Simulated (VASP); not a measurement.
ZrPS:

```
CELL_PARAMETERS angstrom
3.63955 0.00000 0.00000
0.00000 3.63955 0.00000
0.00000 0.00000 8.27358
ATOMIC_POSITIONS crystal
P 0.00000 0.00000 0.00000
P 0.50000 0.50000 0.00000
S 0.00000 0.50000 0.62200
S 0.50000 0.00000 0.37800
Zr 0.00000 0.50000 0.27100
Zr 0.50000 0.00000 0.72900
```

Base run:

```yaml
Program: VASP 6.6.1
Functional: PBE
Potentials_or_basis: VASP PAW PBE potentials, release 64 (P, S, Zr_sv)
Cutoff: 500 eV
k_mesh: 7 × 7 × 3
Occupations: methfessel-paxton, width 0.059 eV
Spin: no spin polarisation
```

Its results: band gap on the k mesh zero (bands 23 and 24 overlap by 1.49 eV); pressure -8.2 GPa; largest force 1.582 eV/Å.

**Question.** The run is repeated on the same cell with these changes: functional from PBE to PBE0; cutoff from 500 eV to 400 eV; k mesh from 7 × 7 × 3 to 3 × 3 × 1. What comes out?

**Answer.** Band gap on the k mesh zero (bands 23 and 24 overlap by 1.89 eV); pressure -12.4 GPa; largest force 2.650 eV/Å.

Several settings changed at once.

Caveats: some runs use coarse meshes; the stress differs along the axes, from -14 to -6 GPa (at least some runs); forces of over 1 eV/Å act on the atoms, so gaps and moduli don't describe the material at rest (at least some runs); the PAW data sets were made with another functional, which shifts forces and pressure a little (at least some runs).

Wall time of the runs with 6 atoms in the input: PBE single point, 52 s; PBE0 single point, 4 min. They ran on one MPI rank of Intel Xeon 8481C. Launch command: `mpirun -np 1 vasp_std > vasp.out`. The times give a sense of scale, and aren't a controlled comparison. The hosts were shared, so the times are rough.
